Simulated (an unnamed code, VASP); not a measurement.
# One calculation of SiO2, two programs

File INCAR:

```
SYSTEM = SiO2
  PREC = Accurate
  ENCUT = 520
  EDIFF = 1E-6
  ISMEAR = 0
  SIGMA = 0.05
  LREAL = .FALSE.
  LASPH = .TRUE.
  NELM = 100
  ALGO = Normal
  ISIF = 2
  LWAVE = .FALSE.
  LCHARG = .FALSE.
  GGA = CA
  NBANDS = 25
```

KPOINTS

```
Automatic mesh
0
G
  6 6 10
  0 0 0
```

File POSCAR:

```
SiO2
1.0
    4.5520062625      0.0000000000      0.0000000000
    0.0000000000      4.5520062625      0.0000000000
    0.0000000000      0.0000000000      2.4303161436
Si O
2 4
Direct
    0.5000000000      0.5000000000      0.5000000000
    0.0000000000      0.0000000000      0.0000000000
    0.6944252994      0.6944252994      0.0000000000
    0.1944252994      0.8055747006      0.5000000000
    0.3055747006      0.3055747006      0.0000000000
    0.8055747006      0.1944252994      0.5000000000
```

Input for the unnamed code:

```yaml
crystal:
  lattice:
    - [4.5520062625, 0.0, 0.0]
    - [0.0, 4.5520062625, 0.0]
    - [0.0, 0.0, 2.4303161436]
  atoms:
    - { symbol: Si, position: [0.5, 0.5, 0.5] }
    - { symbol: Si, position: [0.0, 0.0, 0.0] }
    - { symbol: O, position: [0.6944252994, 0.6944252994, 0.0] }
    - { symbol: O, position: [0.1944252994, 0.8055747006, 0.5] }
    - { symbol: O, position: [0.3055747006, 0.3055747006, 0.0] }
    - { symbol: O, position: [0.8055747006, 0.1944252994, 0.5] }
basis:
  ecutwfc: 520.0
kpoints:
  mp_grid: { grid: [6, 6, 10] }
hamiltonian:
  xc: lda
  pseudopotentials: { kind: paw, paw: { folder: soft_1 } }
scf:
  occupations: { method: gaussian, width: 0.05 }
output:
  forces: true
  stress: true
  eigenvalues: true
```

Alike in both runs: task single point; functional LDA; k mesh 6 × 6 × 10; occupations gaussian, width 0.05 eV; no spin polarisation.

|  | VASP | unnamed code |
| --- | --- | --- |
| version | VASP 6.6.1 | unnamed code |
| potentials or method | VASP PAW LDA potentials, release 64 (Si, O), cutoff 520 eV | scalar-relativistic, plane waves, PAW |
| valence electrons in the cell | 32 | 32 |

The unnamed code gave:

* gap on the k mesh at the Fermi level (eV): 4.34
* least direct gap on the mesh (eV): 4.34
* pressure (GPa): -12.2
* traceless stress, the component that is largest in VASP (GPa): 56.11
* rms of the force components (eV/Å): 1.061

**Question.** Which values does VASP return?

**Answer.** gap on the k mesh at the Fermi level (eV): 4.32; least direct gap on the mesh (eV): 4.32; pressure (GPa): -11.2; traceless stress, the component that is largest in VASP (GPa): 57.11; rms of the force components (eV/Å): 1.015.

LDA's correlation is that of Perdew and Zunger in VASP and of Perdew and Wang (1992) in the unnamed code. Atom by atom the forces differ by 0.046 eV/Å (rms over components).

Run times:

|  | unnamed code | VASP |
| --- | --- | --- |
| wall time | 5.5 s | not given |
| run on | 2 threads | 1 core |
| processor | Arm Neoverse N1 | AMD EPYC 7R13 (Zen 3) |
| launch command | `dft run input.yaml --threads 2 --pin off --max-ram 4096MiB --backend cpu --events-out ev --progress --plain --runs-dir out` | `mpirun -np 1 vasp_std > vasp.out` |

Each time is that of a single run on a host shared with other jobs, which can slow it. A time includes anything else that the run computed. The unnamed code was a development build. These times show the scale of the cost.
